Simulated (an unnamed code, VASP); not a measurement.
Si4O7: VASP beside the unnamed code

INCAR

```
  PREC = Accurate
  ENCUT = 520
  EDIFF = 1E-6
  ISMEAR = 0
  SIGMA = 0.05
  LREAL = False
  LASPH = True
  NELM = 80
  ALGO = Normal
  ISIF = 2
  LWAVE = False
  LCHARG = True
  GGA = PE
  LELF = True
  LVHAR = True
  NBANDS = 40
```

KPOINTS

```
regular mesh
0
Gamma
  6 6 6
```

POSCAR

```
Si4O7
1.0
    0.0000000000      4.2357990674     -2.6899428419
    0.0000000000     -4.2357990674     -2.6899428419
   -4.2357990674      0.0000000000      2.6899428419
Si O
4 7
Direct
    0.2500000000      0.7500000000      0.5000000000
    0.7500000000      0.2500000000      0.5000000000
    0.0000000000      0.0000000000      1.0000000000
    0.5000000000      0.5000000000      1.0000000000
    1.0000000000      0.3069827092      0.3069827092
    0.5569827092      0.7500000000      0.8069827092
    0.0569827092      0.2500000000      0.8069827092
    0.0000000000      0.6930172908      0.6930172908
    0.4373990506      0.0482543227      0.4856533733
    0.9430172908      0.7500000000      0.1930172908
    0.4430172908      0.2500000000      0.1930172908
```

Input for the unnamed code:

```yaml
crystal:
  lattice:
    - [0.0, 4.2357990674, -2.6899428419]
    - [0.0, -4.2357990674, -2.6899428419]
    - [-4.2357990674, 0.0, 2.6899428419]
  atoms:
    - { symbol: Si, position: [0.25, 0.75, 0.5] }
    - { symbol: Si, position: [0.75, 0.25, 0.5] }
    - { symbol: Si, position: [0.0, 0.0, 1.0] }
    - { symbol: Si, position: [0.5, 0.5, 1.0] }
    - { symbol: O, position: [1.0, 0.3069827092, 0.3069827092] }
    - { symbol: O, position: [0.5569827092, 0.75, 0.8069827092] }
    - { symbol: O, position: [0.0569827092, 0.25, 0.8069827092] }
    - { symbol: O, position: [0.0, 0.6930172908, 0.6930172908] }
    - { symbol: O, position: [0.4373990506, 0.0482543227, 0.4856533733] }
    - { symbol: O, position: [0.9430172908, 0.75, 0.1930172908] }
    - { symbol: O, position: [0.4430172908, 0.25, 0.1930172908] }
basis:
  ecutwfc: 420
kpoints:
  mp_grid: { grid: [6, 6, 6] }
hamiltonian:
  xc: pbe
  pseudopotentials: { kind: paw, paw: { folder: soft_1 } }
scf:
  occupations: { method: gaussian, width: 0.05 }
output:
  forces: true
  stress: true
  eigenvalues: true
  write_density: true
  write_potential: true
  elf: true
  volumetric_format: npy
```

Change from the starting cell: O vacancy; atom 9 moved 0.375 of the way to it and -0.375 Å across, host rigid.

Alike in both runs: task single point; functional PBE; k mesh 6 × 6 × 6; occupations gaussian, width 0.05 eV; no spin polarisation.

|  | VASP | unnamed code |
| --- | --- | --- |
| version | VASP 6.6.1 | unnamed code |
| potentials or method | VASP PAW PBE potentials, release 64 (Si, O) | scalar-relativistic, plane waves, PAW |
| plane-wave cutoff (eV) | 520 | 420 |
| valence electrons in the cell | 58 | 58 |

The unnamed code gave:

- gap on the k mesh at the Fermi level (eV): 0.06
- least direct gap on the mesh (eV): 0.59
- rms of the force components (eV/Å): 3.607

Problem. Estimate VASP's values.

Solution. gap on the k mesh at the Fermi level (eV): 0.06; least direct gap on the mesh (eV): 0.59; rms of the force components (eV/Å): 3.582.

Atom by atom the forces differ by 0.034 eV/Å (rms over components). The functional is the same, so the differences come from potentials, cutoffs and numerics.

How long it took:

|  | VASP | unnamed code |
| --- | --- | --- |
| wall time | not given | 12 s |
| run on | 1 core | 4 threads |
| processor | Intel Xeon Platinum 8559C (Emerald Rapids) | Arm Neoverse V1 |
| launch command | `mpirun -np 1 vasp_std > vasp.out` | `dft run input.yaml --threads 4 --pin off --max-ram 8192MiB --backend cpu --events-out ev --progress --plain --runs-dir out` |

Each time is that of a single run on a host shared with other jobs, which can slow it. A time includes anything else that the run computed. The unnamed code was a development build.
